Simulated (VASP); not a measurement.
Runs of VASP 6.6.1 on BaAu2. The structure is that of space group P6/mmm (No. 191), or close to it. The cells are those of the table. 

| task | cell | cutoff (eV) | gap on the mesh (eV) | pressure (GPa) |
| --- | --- | --- | --- | --- |
| single point | a = 4.723, b = 4.723, c = 3.977 Å, angles 90.0, 90.0, 120.0°, 3 atoms | 520 | none | 1.9 |
| single point | a = 4.729, b = 4.729, c = 4.048 Å, angles 90.0, 90.0, 120.0°, 3 atoms | 520 | none | (a) |
| relaxation of cell and atoms | relaxed from a = 4.735, b = 4.735, c = 4.033 Å, angles 90.0, 90.0, 120.0°, 3 atoms | 600 | none | 0.0 |
| single point | a = 4.736, b = 4.736, c = 4.116 Å, angles 90.0, 90.0, 120.0°, 3 atoms | 520 | none | -0.2 |
| relaxation of shape and atoms at fixed volume | relaxed from a = 4.697, b = 4.697, c = 4.021 Å, angles 90.0, 90.0, 120.0°, 3 atoms | 600 | none | 2.0 |

Alike in all rows: level LDA; potentials or basis VASP PAW LDA potentials, release 64 (Ba_sv, Au); no spin polarisation; k mesh 12 × 12 × 10; smearing fermi-dirac 0.15 eV.

Q: Estimate the missing entries.

A: (a) 0.8.

Caveats: spin-orbit coupling is left out, which moves the levels of the heavy elements.

A k mesh can miss the band edges, and the runs leave out spin-orbit coupling on Au, Ba.

A gap of «none» marks levels without a gap at the run's occupations.

Wall times with 3 atoms in the input: LDA single point (3 runs), 2.8 to 3.8 min each; LDA cell relaxation (2 runs), 14 to 20 min each. They ran on one MPI rank of Intel Xeon 6975P-C (Granite Rapids). Launch command: `mpirun -np 1 vasp_std > vasp.out`. The times give a sense of scale, and aren't a controlled comparison. The hosts were shared, so the times are rough.
